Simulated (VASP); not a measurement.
In16HO24 (a cell with a defect): single point with r2SCANh

In16HO24 (a cell with a defect):

```xyz
41
Lattice="-5.1446 5.1446 5.1446 5.1446 -5.1446 5.1446 5.1446 5.1446 -5.1446" Properties=species:S:1:pos:R:3 pbc="T T T"
In    5.0851    2.5912    0.3582
In   -0.1000    2.5422    4.7754
In    2.4810   -2.5836    2.5712
In    2.5620    2.5161   -2.6030
In    0.2193    5.2069    2.5611
In    4.9121   -0.2620    2.5080
In   -0.0611    7.7209    0.2789
In    5.0861   -2.6240    4.8025
In    2.4856    0.3282    5.0539
In    0.2899    0.0009    7.6959
In   -2.6415    2.5750    2.5539
In    2.3210    2.7571    2.5781
In    4.7197    5.1226   -2.5957
In    2.5207    4.8115   -0.0074
In   -2.6533    4.7768    5.1576
In    7.6570    0.3588   -0.0079
O     3.9482    1.5911    3.7210
O     1.4368    3.9904    4.0479
O     3.4764    6.3446   -1.1652
O     1.0715    1.5775    6.3362
O     3.5125    1.2547    1.3089
O    -1.2073    1.5803    1.2067
O     1.1280    1.1685    3.5180
O     3.8781    6.2761    3.5418
O    -1.3062    4.0345    3.5458
O    -1.2167    3.5294    6.3161
O     6.3763   -1.2444    3.5753
O     1.1503   -1.1315    1.5742
O     6.1982    1.6043   -1.2120
O     6.2031    3.5479    3.9020
O     3.5375   -1.2166    3.9667
O     3.4986    3.9130    6.2374
O     1.5138    6.3711    1.1165
O     6.2828    1.0928    1.5813
O     3.9635    3.5341   -1.2199
O     1.5230   -1.2180    6.2476
O     1.5749    1.1853   -1.1138
O    -1.2805    6.2749    1.4422
O     3.8323    4.0236    1.5881
O     0.9883    3.6293    1.1808
H     3.8283    1.4385    2.4714
```

```
Program             : VASP 6.6.1
Task                : single point
Functional          : r2SCANh
Potentials or basis : VASP PAW PBE potentials, release 64 (In_d, O, H)
Cutoff              : 580 eV
k mesh              : 1 × 1 × 1
Occupations         : fermi-dirac, width 0.01 eV
Spin                : no spin polarisation
```

- Largest force: 0.238 eV/Å

Forces on the atoms (eV/Å):
```
In   0.049  0.041 -0.022
In  -0.007  0.011 -0.008
In   0.000 -0.011 -0.017
In  -0.027  0.028  0.007
In   0.008 -0.024 -0.031
In  -0.009 -0.024  0.020
In   0.031  0.014  0.047
In  -0.002  0.033  0.003
In   0.001 -0.018  0.037
In   0.005  0.000  0.010
In   0.013  0.008  0.001
In  -0.025  0.005 -0.003
In  -0.012 -0.002 -0.003
In  -0.019 -0.007 -0.016
In  -0.036 -0.064 -0.029
In  -0.007  0.008  0.002
O   -0.077 -0.045 -0.174
O    0.006 -0.019 -0.093
O    0.046 -0.017 -0.036
O    0.030 -0.037 -0.014
O    0.095  0.009  0.217
O   -0.047 -0.046 -0.034
O   -0.003  0.071  0.059
O    0.028  0.048  0.050
O    0.016 -0.034  0.038
O   -0.010  0.078  0.001
O   -0.058 -0.010 -0.025
O   -0.007 -0.027 -0.040
O    0.044 -0.038  0.009
O    0.022  0.021  0.020
O    0.034  0.023 -0.069
O    0.046  0.017  0.044
O   -0.037 -0.011  0.053
O   -0.033  0.014 -0.031
O   -0.028  0.031  0.021
O   -0.062  0.006  0.041
O   -0.026 -0.045 -0.025
O    0.018  0.065 -0.018
O   -0.009 -0.059 -0.041
O    0.088 -0.009  0.040
H   -0.040  0.016  0.009
```

Levels at points of the mesh, in eV from the Fermi level:
| k point | band 172 | band 173 | band 174 | band 175 | band 176 | band 177 | band 178 | band 179 | band 180 | band 181 |
| --- | --- | --- | --- | --- | --- | --- | --- | --- | --- | --- |
| (0.00, 0.00, 0.00) | -0.47 | -0.46 | -0.29 | -0.27 | -0.25 | 1.99 | 6.13 | 6.36 | 6.41 | 6.46 |

Wall time 63 min on 1 thread of Intel Xeon 8259CL, with other jobs on the host, peak memory 0.93 GiB.

Caveat: the k points lie up to 0.86 Å⁻¹ apart; the cell carries a net charge on a neutralising background, which shifts energy and pressure; the cell is charged against a uniform background, so pressure and absolute levels hang on convention; the PAW data sets were made with another functional, which shifts forces and pressure a little; spin-orbit coupling is left out, which moves the levels of the heavy elements.
